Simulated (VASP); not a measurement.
The system is Al5Ga3As8.

```
Al Ga As
1.0
    11.33748    0.00000    0.00000
     0.00000   11.33748    0.00000
     0.00000    0.00000   11.33748
Al Ga As
20 12 32
Direct
  0.00152 0.99724 0.00094
  0.99909 0.00155 0.50056
  0.00153 0.50203 0.50004
  0.49790 0.00261 0.50439
  0.50011 0.49908 0.99649
  0.50023 0.50160 0.50131
  0.24925 0.25038 0.50025
  0.25058 0.74550 0.49860
  0.25272 0.00112 0.75202
  0.24929 0.49782 0.74648
  0.74916 0.00423 0.24895
  0.75108 0.99865 0.75087
  0.74796 0.49743 0.24895
  0.74993 0.50070 0.74784
  0.99947 0.24871 0.74873
  0.00263 0.75070 0.25028
  0.00290 0.75025 0.75286
  0.49934 0.24743 0.25203
  0.50352 0.25208 0.75009
  0.50066 0.75081 0.24858
  0.99917 0.49937 0.00224
  0.49944 0.99823 0.00003
  0.25012 0.24926 0.99918
  0.25012 0.75093 0.00080
  0.74965 0.24799 0.99789
  0.75331 0.25129 0.50180
  0.74883 0.74716 0.99921
  0.75180 0.75030 0.49766
  0.25176 0.00118 0.25040
  0.25030 0.49930 0.25109
  0.00174 0.25208 0.25253
  0.49742 0.75257 0.74967
  0.12318 0.12493 0.12428
  0.12448 0.12616 0.62315
  0.12364 0.62384 0.12668
  0.12337 0.62399 0.62621
  0.62372 0.12373 0.12461
  0.62746 0.12542 0.62701
  0.62665 0.62226 0.12607
  0.62646 0.62494 0.62623
  0.37362 0.37494 0.12492
  0.37321 0.37352 0.62098
  0.37427 0.87539 0.12258
  0.37429 0.87615 0.62476
  0.87514 0.37862 0.12566
  0.87365 0.37532 0.62638
  0.87614 0.87500 0.12446
  0.87609 0.87224 0.62760
  0.37431 0.12879 0.37276
  0.37584 0.12305 0.87484
  0.37407 0.62185 0.37732
  0.37469 0.62464 0.87297
  0.87323 0.12487 0.37559
  0.87542 0.12377 0.87594
  0.87079 0.62111 0.37561
  0.87783 0.62423 0.87460
  0.12345 0.37730 0.37712
  0.12590 0.37394 0.87297
  0.12555 0.87485 0.37552
  0.12326 0.87342 0.87306
  0.62740 0.37531 0.37724
  0.62681 0.37695 0.87566
  0.62302 0.87572 0.37502
  0.62289 0.87525 0.87425
```

```yaml
Program: VASP 6.6.1
Task: relaxation of volume and atoms at fixed shape
Functional: PBEsol
Potentials_or_basis: VASP PAW PBE potentials, release 64 (Al, Ga_d, As)
Cutoff: 600 eV
k_mesh: 1 × 1 × 1, shifted
Occupations: fermi-dirac, width 0.05 eV
Spin: no spin polarisation
```

At the start: pressure 0.3 GPa; volume 22.77 Å³/atom.

**Question.** Where does the relaxation end?

**Answer.** Over 11 steps the energy falls by 5.4 meV/atom and the volume is 22.85 Å³/atom (+0.4 %); space group P1 (No. 1, to 0.1 Å) before and after.

The path:
```
step  energy change (eV)  largest force (eV/Å)  pressure (GPa)  volume (Å³)
   1              0.0000                0.7236            0.33      1457.30
   2             -0.2882                0.2436           -0.22      1467.35
   3             -0.2972                0.1615           -0.32      1469.48
   4             -0.3229                0.1026            0.12      1460.32
   5             -0.3233                0.0986            0.19      1458.95
   6             -0.3348                0.0617            0.05      1461.71
   7             -0.3367                0.0816           -0.03      1463.44
   8             -0.3410                0.0427           -0.02      1463.16
   9             -0.3423                0.0478           -0.01      1462.93
  10             -0.3423                0.0544           -0.01      1462.89
  11             -0.3444                0.0293            0.01      1462.46
```

Final structure:
```
Al Ga As
1.0
    11.35083    0.00000    0.00000
     0.00000   11.35083    0.00000
     0.00000    0.00000   11.35083
Al Ga As
20 12 32
Direct
  0.99997 0.99925 0.00113
  0.00000 0.99978 0.49994
  0.99911 0.50069 0.49984
  0.50016 0.00067 0.50053
  0.49958 0.50018 0.99947
  0.50043 0.50027 0.50036
  0.24957 0.24994 0.49952
  0.25025 0.74960 0.49944
  0.25038 0.00014 0.75046
  0.25000 0.49919 0.74966
  0.74975 0.00025 0.24970
  0.75021 0.99908 0.75026
  0.74961 0.49940 0.24974
  0.75016 0.50084 0.75028
  0.99975 0.24955 0.75063
  0.99979 0.74998 0.25009
  0.00062 0.74980 0.75066
  0.49981 0.24998 0.24984
  0.50120 0.25037 0.75044
  0.50022 0.75021 0.25007
  0.00077 0.49899 0.00075
  0.49957 0.99941 0.99992
  0.24998 0.24935 0.00047
  0.25010 0.74916 0.00010
  0.75038 0.24941 0.99973
  0.75100 0.24960 0.50048
  0.74970 0.74897 0.00013
  0.74937 0.75072 0.49942
  0.25000 0.00013 0.24958
  0.25002 0.49952 0.24940
  0.00033 0.25032 0.25022
  0.49931 0.75057 0.75001
  0.12489 0.12506 0.12557
  0.12479 0.12479 0.62518
  0.12503 0.62456 0.12536
  0.12513 0.62473 0.62504
  0.62461 0.12494 0.12455
  0.62575 0.12477 0.62559
  0.62441 0.62456 0.12500
  0.62493 0.62618 0.62519
  0.37482 0.37491 0.12459
  0.37557 0.37452 0.62489
  0.37462 0.87476 0.12500
  0.37487 0.87537 0.62474
  0.87524 0.37439 0.12498
  0.87521 0.37519 0.62560
  0.87435 0.87444 0.12530
  0.87516 0.87426 0.62492
  0.37485 0.12471 0.37474
  0.37562 0.12525 0.87510
  0.37534 0.62441 0.37446
  0.37472 0.62482 0.87419
  0.87531 0.12489 0.37478
  0.87530 0.12393 0.87544
  0.87398 0.62520 0.37469
  0.87594 0.62456 0.87588
  0.12460 0.37576 0.37485
  0.12532 0.37437 0.87535
  0.12517 0.87513 0.37461
  0.12556 0.87526 0.87563
  0.62525 0.37437 0.37557
  0.62569 0.37552 0.87536
  0.62454 0.87594 0.37509
  0.62470 0.87423 0.87525
```

Caveat: the PAW data sets were made with another functional, which shifts forces and pressure a little.

The PBEsol cell relaxation behind this (64 atoms in its input) took 26 min of wall time on one NVIDIA H100 GPU, with one MPI rank of AMD EPYC 7R13 (Zen 3). Launch command: `mpirun -np 1 vasp_std > vasp.out`. The host and GPU were shared, so the time is rough.
